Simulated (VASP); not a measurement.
Ba7Ti8BiO24 (a cell with a defect): single point with PBEsol

Ba7Ti8BiO24 (a cell with a defect):

```xyz
40
Lattice="7.9404 0.0000 0.0000 0.0000 7.9404 0.0000 0.0000 0.0000 7.9404" Properties=species:S:1:pos:R:3 pbc="T T T"
Ba    0.0484    0.0466    0.0444
Ba    0.0233    0.0222    3.9784
Ba    0.0223    3.9854    0.0187
Ba    0.0349    3.9829    3.9756
Ba    3.9809    0.0225    0.0199
Ba    3.9816    0.0386    3.9787
Ba    3.9794    3.9840    0.0307
Bi    4.2255    4.2400    4.2224
Ti    2.0658    2.0675    2.0624
Ti    2.0662    2.0683    5.9726
Ti    2.0693    5.9786    2.0653
Ti    1.9971    6.0171    6.0127
Ti    5.9756    2.0697    2.0625
Ti    6.0146    2.0020    6.0109
Ti    6.0173    6.0187    1.9917
Ti    6.0425    6.0445    6.0374
O     1.9683    1.9698    7.8735
O     1.9413    1.9441    3.9253
O     1.9847    5.9308    7.8762
O     1.9911    5.9012    3.9321
O     5.9286    1.9871    7.8764
O     5.9031    1.9881    3.9311
O     5.9232    5.9265    7.8984
O     5.8332    5.8376    3.9410
O     7.8767    1.9702    1.9651
O     7.8801    1.9877    5.9247
O     7.8799    5.9314    1.9817
O     7.9016    5.9265    5.9197
O     3.9288    1.9438    1.9370
O     3.9343    1.9879    5.8999
O     3.9356    5.9019    1.9866
O     3.9446    5.8378    5.8309
O     1.9691    7.8777    1.9656
O     1.9844    7.8820    5.9234
O     1.9412    3.9289    1.9373
O     1.9892    3.9366    5.8984
O     5.9279    7.8823    1.9799
O     5.9240    7.9041    5.9203
O     5.9020    3.9369    1.9847
O     5.8329    3.9460    5.8302
```

| Property | Result |
| --- | --- |
| Program | VASP 6.6.1 |
| Task | single point |
| Functional | PBEsol |
| Potentials or basis | VASP PAW PBE potentials, release 64 (Ba_sv, Bi_d, Ti_sv, O) |
| Cutoff | 520 eV |
| k mesh | 1 × 1 × 1, shifted |
| Occupations | fermi-dirac, width 0.05 eV |
| Spin | collinear spin |
| Dipole correction | no |
| Charge | 2 |
| Further INCAR settings | LREAL = Auto; ALGO = Normal; EDIFF = 1e-06; NBANDS = 192; ISYM = 0; NELECT = 323.0 |

- Largest force: 0.250 eV/Å
- Net moment: 0.47 μB per cell
- Site moments: Ba -0.00; Bi -0.00; Ti -0.01, -0.00 (each value once); O +0.04, +0.03, +0.02, +0.00 (each value once) μB
- Valence electrons inside the program's atomic spheres: Ba 7.96, 7.97, 7.98 (each value once); Bi 12.45; Ti 10.29, 10.33 (each value once); O 4.99, 5.00, 5.02, 5.01 (each value once)

Forces on the atoms (eV/Å):
```
Ba  -0.064 -0.025 -0.062
Ba  -0.045 -0.014 -0.121
Ba  -0.034 -0.137 -0.035
Ba   0.001 -0.049 -0.032
Ba  -0.109 -0.017 -0.047
Ba  -0.042  0.010 -0.050
Ba  -0.032 -0.058  0.006
Bi  -0.038 -0.076 -0.043
Ti  -0.146 -0.138 -0.150
Ti  -0.065 -0.071 -0.016
Ti  -0.100 -0.018 -0.091
Ti  -0.116 -0.074 -0.091
Ti  -0.012 -0.082 -0.069
Ti  -0.086 -0.130 -0.082
Ti  -0.093 -0.080 -0.120
Ti  -0.054 -0.030 -0.029
O    0.038  0.043  0.041
O    0.085  0.081  0.071
O    0.030  0.022  0.054
O    0.069  0.006  0.053
O    0.025  0.029  0.046
O    0.006  0.077  0.049
O    0.042  0.029  0.035
O    0.002 -0.005  0.074
O    0.047  0.041  0.039
O    0.047  0.026  0.028
O    0.059  0.018  0.032
O    0.042  0.029  0.037
O    0.074  0.082  0.086
O    0.053  0.074  0.009
O    0.050  0.007  0.072
O    0.071 -0.006 -0.004
O    0.046  0.038  0.048
O    0.023  0.036  0.033
O    0.086  0.097  0.085
O    0.067  0.059  0.008
O    0.027  0.039  0.032
O    0.041  0.016  0.040
O    0.010  0.060  0.074
O   -0.005  0.090 -0.010
```

Levels at points of the mesh, in eV from the Fermi level:
Spin up:
| k point | band 160 | band 161 | band 162 | band 163 | band 164 | band 165 |
| --- | --- | --- | --- | --- | --- | --- |
| (0.25, 0.25, 0.25) | -0.17 | -0.16 | -0.07 | 2.83 | 2.83 | 2.86 |
Spin down:
```tsv
k point	band 158	band 159	band 160	band 161	band 162	band 163	band 164	band 165	band 166	band 167
(0.25, 0.25, 0.25)	-0.37	-0.14	-0.10	-0.10	-0.01	2.83	2.83	2.86	2.99	2.99
```

Run time: 95 min on 1 thread of Intel Xeon 8259CL (shared host), peak memory 1 GiB.

Caveat: the cell carries a net charge on a neutralising background, which shifts energy and pressure; the cell is charged against a uniform background, so pressure and absolute levels hang on convention; the PAW data sets were made with another functional, which shifts forces and pressure a little; spin-orbit coupling is left out, which moves the levels of the heavy elements.
